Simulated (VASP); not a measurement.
# Li (P1) in VASP: notebook

Li is run at these levels: PBE+D3(BJ); tasks: single point.

Everything below comes from runs of VASP 6.6.1. Logs are shortened: lines on timing, memory, paths and dates and some standing lists are left out, and cuts for length are marked.

### Step 1. The cell of the first run

The typed cell holds 16 atoms: a = 7.094 Å, b = 7.094 Å, c = 7.094 Å, α = 90.00°, β = 90.00°, γ = 90.00°.

### Step 2. Single point, PBE+D3(BJ)

The input, INCAR:

```
PREC = Accurate ; ENCUT = 520
EDIFF = 1E-6 ; ISMEAR = -1
SIGMA = 0.16 ; LREAL = Auto
LASPH = True ; NELM = 60
ALGO = Normal ; ISIF = 2
LWAVE = False ; LCHARG = False
GGA = PE ; IVDW = 12
NBANDS = 38
```

The input, KPOINTS:

```
regular mesh
0
Gamma
  2 2 2
```

The input, POSCAR:

```
Li
1.0
    7.0944470000      0.0000000000      0.0000000000
    0.0000000000      7.0944470000      0.0000000000
    0.0000000000      0.0000000000      7.0944470000
Li
16
Direct
   -0.0049052449     -0.2646576964     -0.1917697038
    0.3703459903     -0.0146170660      0.2220750962
    0.2876616035      0.3407876611     -0.3459889122
    0.0201848009     -0.0162944342      0.5469207114
    0.1336538281      0.1043915051     -0.0628237832
    0.3068456217      0.6207249134      0.0109381323
    0.8411931191      0.1134972183      0.2544243406
    0.6616442409      0.3735174849      0.0260203508
   -0.0736068646      0.7021688935      0.2402019495
    0.0770461743      0.3718542122      0.2485605996
    0.5394641753      0.1076757639      0.5830193671
    0.5126967613      0.4283913884      0.3043366171
    0.6800389093      0.9559025531     -0.1025731815
    0.7998509257      0.3417884438      0.6409660964
    0.2854204140      0.6923865948      0.4671259085
    0.6984617688      0.7243834509      0.5553639346
```

Potentials or basis: VASP PAW PBE potentials, release 64 (Li_sv).

Launch:

```sh
$ cat potpaw_PBE.64/Li_sv/POTCAR > POTCAR
$ mpirun -np 1 vasp_std > vasp.out
```

OUTCAR:

```text
PREC = Accurate
   ENCUT = 520
   EDIFF = 1E-6
   ISMEAR = -1
   LREAL = Auto
   LASPH = True
   NELM = 60
   ISIF = 2
   GGA = PE
   IVDW = 12
 IVDW          = 12

 ion  position               nearest neighbor table
   1  0.995  0.735  0.808-   4 2.56
   2  0.370  0.985  0.222-
   3  0.288  0.341  0.654-  11 2.49
   4  0.020  0.984  0.547-   1 2.56   7 2.60
   5  0.134  0.104  0.937-
   6  0.307  0.621  0.011-
   7  0.841  0.113  0.254-  10 2.48   4 2.60
   8  0.662  0.374  0.026-  12 2.27
   9  0.926  0.702  0.240-  10 2.58
  10  0.077  0.372  0.249-   7 2.48   9 2.58
  11  0.539  0.108  0.583-   3 2.49  14 2.52
  12  0.513  0.428  0.304-   8 2.27
  13  0.680  0.956  0.897-
  14  0.800  0.342  0.641-  11 2.52
  15  0.285  0.692  0.467-
  16  0.698  0.724  0.555-

  LATTYP: Found a simple cubic cell.
 ALAT       =     7.0944470000

  Lattice vectors:

 A1 = (   7.0944470000,   0.0000000000,   0.0000000000)
 A2 = (   0.0000000000,   7.0944470000,   0.0000000000)
 A3 = (   0.0000000000,   0.0000000000,   7.0944470000)

Analysis of symmetry for initial positions (statically):
=====================================================================
 Subroutine PRICEL returns:
 Original cell was already a primitive cell.

 Routine SETGRP: Setting up the symmetry group for a
 simple cubic supercell.

 Subroutine GETGRP returns: Found  1 space group operations
 (whereof  1 operations were pure point group operations)
 out of a pool of 48 trial point group operations.

The static configuration has the point symmetry C_1 .

Analysis of symmetry for dynamics (positions and initial velocities):
=====================================================================
 Subroutine PRICEL returns:
 Original cell was already a primitive cell.

 Routine SETGRP: Setting up the symmetry group for a
 simple cubic supercell.

 Subroutine GETGRP returns: Found  1 space group operations
 (whereof  1 operations were pure point group operations)
 out of a pool of 48 trial point group operations.

The dynamic configuration has the point symmetry C_1 .

 Subroutine INISYM returns: Found  1 space group operations
 (whereof  1 operations are pure point group operations),
 and found     1 'primitive' translations

----------------------------------------------------------------------------------------

                                     Primitive cell

  volume of cell :     357.0719

  direct lattice vectors                    reciprocal lattice vectors
     7.094447000  0.000000000  0.000000000     0.140955313  0.000000000  0.000000000
     0.000000000  7.094447000  0.000000000     0.000000000  0.140955313  0.000000000
     0.000000000  0.000000000  7.094447000     0.000000000  0.000000000  0.140955313

  length of vectors
     7.094447000  7.094447000  7.094447000     0.140955313  0.140955313  0.140955313

  position of ions in fractional coordinates (direct lattice)
     0.995094755  0.735342304  0.808230296
     0.370345990  0.985382934  0.222075096
     0.287661603  0.340787661  0.654011088
     0.020184801  0.983705566  0.546920711
     0.133653828  0.104391505  0.937176217
     0.306845622  0.620724913  0.010938132
[... 8 lines left out ...]
     0.285420414  0.692386595  0.467125909
     0.698461769  0.724383451  0.555363935

  ion indices of the primitive-cell ions
   primitive index   ion index
                 1           1
                 2           2
                 3           3
                 4           4
                 5           5
                 6           6
[... 8 lines left out ...]
                15          15
                16          16

----------------------------------------------------------------------------------------

 KPOINTS: regular mesh

Automatic generation of k-mesh.
 Grid dimensions read from file:
 generate k-points for:    2    2    2

 Generating k-lattice:

  Cartesian coordinates                     Fractional coordinates (reciprocal lattice)
     0.070477657  0.000000000  0.000000000     0.500000000  0.000000000  0.000000000
     0.000000000  0.070477657  0.000000000     0.000000000  0.500000000  0.000000000
     0.000000000  0.000000000  0.070477657     0.000000000  0.000000000  0.500000000

  Length of vectors
     0.070477657  0.070477657  0.070477657

  Shift w.r.t. Gamma in fractional coordinates (k-lattice)
     0.000000000  0.000000000  0.000000000

 Subroutine IBZKPT returns following result:
 ===========================================

 Found      8 irreducible k-points:

 Following reciprocal coordinates:
            Coordinates               Weight
  0.000000  0.000000  0.000000      1.000000
  0.500000  0.000000  0.000000      1.000000
  0.000000  0.500000  0.000000      1.000000
  0.000000  0.000000  0.500000      1.000000
  0.500000  0.500000  0.000000      1.000000
  0.000000  0.500000  0.500000      1.000000
  0.500000  0.000000  0.500000      1.000000
  0.500000  0.500000  0.500000      1.000000
   k-points           NKPTS =      8   k-points in BZ     NKDIM =      8   number of bands    NBANDS=     38
   number of dos      NEDOS =    301   number of ions     NIONS =     16
   total plane-waves  NPLWV = 157464
   dimension x,y,z NGX =    54 NGY =   54 NGZ =   54
   dimension x,y,z NGXF=   108 NGYF=  108 NGZF=  108
   ions per type =              16
   NGX,Y,Z   is equivalent  to a cutoff of  12.65, 12.65, 12.65 a.u.
   NGXF,Y,Z  is equivalent  to a cutoff of  25.31, 25.31, 25.31 a.u.
 SYSTEM =  unknown system
   PREC   = accura    normal or accurate (medium, high low for compatibility)
   ISTART =      0    job   : 0-new  1-cont  2-samecut
   ICHARG =      2    charge: 1-file 2-atom 10-const
   ISPIN  =      1    spin polarized calculation?
   LNONCOLLINEAR =      F non collinear calculations
   LSORBIT =      F    spin-orbit coupling
   LASPH  =      T    aspherical Exc in radial PAW
   ENCUT  =  520.0 eV  38.22 Ry    6.18 a.u.  13.19 13.19 13.19*2*pi/ulx,y,z
   NELM   =     60;   NELMIN=  2; NELMDL= -5     # of ELM steps
   EDIFF  = 0.1E-05   stopping-criterion for ELM
   LREAL  =      T    real-space projection
   EDIFFG = 0.1E-04   stopping-criterion for IOM
   NSW    =      0    number of steps for IOM
[... 5 lines left out ...]
   TEBEG  =    0.0;   TEEND  =   0.0 temperature during run
   PSTRESS=    0.0 pullay stress
   NELECT =      48.0000    total number of electrons
   NUPDOWN=      -1.0000    fix difference up-down
   EMIN   =  10.00;   EMAX   =-10.00  energy-range for DOS
   EFERMI =   0.00;   METHOD = LEGACY
   ISMEAR =    -1;   SIGMA  =   0.16  broadening in eV -4-tet -1-fermi 0-gaus
   EFERMI_NEDOS =   21; number of points for ismear=-14 and -15
   IALGO  =     38    algorithm
   IMIX   =      4    mixing-type and parameters
     AMIX     =   0.40;   BMIX     =  1.00
     AMIX_MAG =   1.60;   BMIX_MAG =  1.00
  volume/ion in A,a.u.               =      22.32       150.60
  Fermi-wavevector in a.u.,A,eV,Ry     =   0.838629  1.584780  9.568965  0.703299
  Thomas-Fermi vector in A             =   1.952715
   LORBIT       =      0    0 simple, 1 ext, 2 COOP (PROOUT), +10 PAW based schemes
   GGA     = PE    functional components
   LHFCALC =     F    Hartree Fock is set to
   AEXX    =    0.0000 exact exchange contribution
   IVDW    =    12    specifies the selected vdW correction
   LEPSILON=     F    determine dielectric tensor
   LRPA    =     F    only Hartree local field effects (RPA)
 non-spin polarized calculation
  energy-cutoff  :      520.00
  volume of cell :      357.07
 maximum number of plane-waves:      9771
 NGX is ok and might be reduce to    54

 number of electron      47.9999980 magnetization

 Free energy of the ion-electron system (eV)
  ---------------------------------------------------
  ext. energy  EPLUGINS =         0.00000000
  ---------------------------------------------------
  free energy    TOTEN  =       -28.21546859 eV

  energy without entropy =      -27.51344316  energy(sigma->0) =      -27.86445588

 E-fermi :   0.1910     XC(G=0):  -6.7864

 val. band max:        0.1814379618   @ k =   0.5000   0.5000   0.0000
 cond. band min:       0.2163064979   @ k =   0.5000   0.5000   0.0000
 fundamental gap:      0.0348685361
 Fermi energy:         0.1909924720

 k-point     1 :       0.0000    0.0000    0.0000
  band No.  band energies     occupation
      1     -46.7552      2.00000
      2     -46.6500      2.00000
      3     -46.6358      2.00000
      4     -46.6053      2.00000
      5     -46.5917      2.00000
      6     -46.5897      2.00000
[... 28 lines left out ...]
     35       2.6314      0.00000
     36       3.6922      0.00000

 k-point     2 :       0.5000    0.0000    0.0000
  band No.  band energies     occupation
      1     -46.7551      2.00000
      2     -46.6500      2.00000
      3     -46.6357      2.00000
      4     -46.6052      2.00000
      5     -46.5921      2.00000
      6     -46.5894      2.00000
[... 28 lines left out ...]
     35       2.9859      0.00000
     36       3.5262      0.00000

 k-point     3 :       0.0000    0.5000    0.0000
  band No.  band energies     occupation
      1     -46.7551      2.00000
      2     -46.6499      2.00000
      3     -46.6357      2.00000
      4     -46.6052      2.00000
      5     -46.5917      2.00000
      6     -46.5897      2.00000
[... 28 lines left out ...]
     35       3.3437      0.00000
     36       3.5182      0.00000
[... 118 lines left out ...]
 k-point     7 :       0.5000    0.0000    0.5000
  band No.  band energies     occupation
      1     -46.7551      2.00000
      2     -46.6499      2.00000
      3     -46.6357      2.00000
      4     -46.6052      2.00000
      5     -46.5918      2.00000
      6     -46.5896      2.00000
[... 28 lines left out ...]
     35       3.3177      0.00000
     36       3.5968      0.00000

 k-point     8 :       0.5000    0.5000    0.5000
  band No.  band energies     occupation
      1     -46.7551      2.00000
      2     -46.6499      2.00000
      3     -46.6357      2.00000
      4     -46.6052      2.00000
      5     -46.5918      2.00000
      6     -46.5896      2.00000
[... 28 lines left out ...]
     35       3.1869      0.00000
     36       3.3584      0.00000
 [bands above 36 left out]

------------------------ aborting loop because EDIFF is reached ----------------------------------------

 Edisp (eV)   -2.45705

 E8    (eV) :    -1.0271

  FORCE on cell =-STRESS in cart. coord.  units (eV):
  Direction    XX          YY          ZZ          XY          YZ          ZX
  --------------------------------------------------------------------------------------
  -------------------------------------------------------------------------------------
  Total      -4.77023    -2.16142    -1.55494    -1.50999    -0.21724     0.28307
  in kB     -21.40396    -9.69825    -6.97699    -6.77529    -0.97473     1.27013
  external pressure =      -12.69 kB  Pullay stress =        0.00 kB

 VOLUME and BASIS-vectors are now :
 -----------------------------------------------------------------------------
  energy-cutoff  :      520.00
  volume of cell :      357.07
      direct lattice vectors                 reciprocal lattice vectors
     7.094447000  0.000000000  0.000000000     0.140955313  0.000000000  0.000000000
     0.000000000  7.094447000  0.000000000     0.000000000  0.140955313  0.000000000
     0.000000000  0.000000000  7.094447000     0.000000000  0.000000000  0.140955313

 POSITION                                       TOTAL-FORCE (eV/Angst)
 -----------------------------------------------------------------------------------
      7.05965      5.21685      5.73395         0.048983     -0.483002      0.222091
      2.62740      6.99075      1.57550         0.102860      0.184592      0.088980
      2.04080      2.41770      4.63985        -0.305144      0.312820      0.111319
      0.14320      6.97885      3.88010         0.219035      0.349249     -0.051251
      0.94820      0.74060      6.64875        -0.125292      0.036408     -0.036786
      2.17690      4.40370      0.07760         0.211304      0.102055     -0.179272
[... 8 lines left out ...]
      2.02490      4.91210      3.31400        -0.137647      0.130952      0.218163
      4.95520      5.13910      3.94000        -0.325266     -0.092158     -0.153727
 -----------------------------------------------------------------------------------
    total drift:                               -0.005680     -0.001625     -0.001001

  FREE ENERGIE OF THE ION-ELECTRON SYSTEM (eV)
  ---------------------------------------------------
  free  energy   TOTEN  =       -30.6725137281 eV

  energy  without entropy=      -29.9704883007  energy(sigma->0) =      -30.32150101
```

Run time: 2.8 min. Hardware: 1 thread of Intel Xeon Platinum 8488C (Sapphire Rapids), shared host; peak memory 0.37 GiB.

What came out:

```
Free energy                : -30.6725 eV
Largest force              : 0.940 eV/Å
Band gap on the k mesh     : zero (bands 24 and 25 overlap by 0.82 eV)
Dispersion energy per atom : -0.154 eV
```

Forces on the atoms (eV/Å):
```
Li   0.049 -0.483  0.222
Li   0.103  0.185  0.089
Li  -0.305  0.313  0.111
Li   0.219  0.349 -0.051
Li  -0.125  0.036 -0.037
Li   0.211  0.102 -0.179
Li  -0.486 -0.389  0.021
Li   0.330  0.029 -0.880
Li  -0.171  0.236 -0.206
Li   0.407  0.002  0.226
Li  -0.114 -0.505 -0.308
Li  -0.108 -0.109  0.671
Li  -0.081 -0.042  0.301
Li   0.535  0.236 -0.044
Li  -0.138  0.131  0.218
Li  -0.325 -0.092 -0.154
```

Levels at points of the mesh, in eV from the Fermi level:
```csv
k point,band 22,band 23,band 24,band 25,band 26,band 27
"(0.00, 0.00, 0.00)",-0.87,-0.80,0.58,0.65,0.81,0.96
"(0.50, 0.00, 0.00)",-0.46,-0.40,-0.32,-0.23,-0.23,1.01
"(0.00, 0.50, 0.00)",-0.44,-0.38,-0.31,-0.25,-0.24,1.17
"(0.00, 0.00, 0.50)",-0.46,-0.41,-0.28,-0.19,-0.10,1.23
"(0.50, 0.50, 0.00)",-0.05,-0.01,0.03,0.11,0.20,0.46
"(0.00, 0.50, 0.50)",-0.26,-0.18,-0.08,0.36,0.56,0.69
"(0.50, 0.00, 0.50)",-0.21,-0.03,0.07,0.14,0.23,0.53
"(0.50, 0.50, 0.50)",-1.46,-1.40,-1.29,1.80,1.84,1.97
```

Caveat: the k points lie up to 0.44 Å⁻¹ apart, too coarse for converged energies and pressures of a metal; the cutoff is under 1.25 times the usual one of these potentials, so pressure, stress and relaxed cells hold a basis-set (Pulay) error; the atoms stand as in a frame of molecular dynamics.

(Part 1 of 2 ends here.)

The gap in the log of VASP goes by the Fermi energy; the results here count the filled bands.